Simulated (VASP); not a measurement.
The system is TePb.

```xyz
2
Lattice="4.0023 0.0000 0.0000 0.0000 4.0023 0.0000 0.0000 0.0000 4.0023" Properties=species:S:1:pos:R:3 pbc="T T T"
Pb    0.0000    0.0000    0.0000
Te    2.0011    2.0011    2.0011
```

Base run:

```yaml
Program: VASP 6.6.1
Functional: PBEsol
Potentials_or_basis: VASP PAW PBE potentials, release 64 (Pb_d, Te)
Cutoff: 520 eV
k_mesh: 5 × 5 × 5
Occupations: fermi-dirac, width 0.05 eV
Spin: non-collinear spin, zero start, spin-orbit coupling
Starting_moments: "[[0.0, 0.0, 0.0], [0.0, 0.0, 0.0]] μB"
```

Its results: pressure -2.6 GPa; net moment 0.00 μB per cell.

The run is repeated on the same cell with these changes: functional from PBEsol to r2SCAN0; k mesh from 5 × 5 × 5 to 4 × 4 × 4. What comes out?

Pressure -0.7 GPa; net moment 0.00 μB per cell.

Several settings changed at once.

Caveats: some runs use coarse meshes; the PAW data sets were made with another functional, which shifts forces and pressure a little.

Of two timed runs behind this (inputs of 2 atoms), the shorter needed 21 s of wall time and the longer 40 min, on 1 to 2 MPI ranks of Intel Xeon 6975P-C (Granite Rapids) or Intel Xeon Platinum 8259CL (Skylake/Cascade Lake). The hosts were shared, so the times are rough.
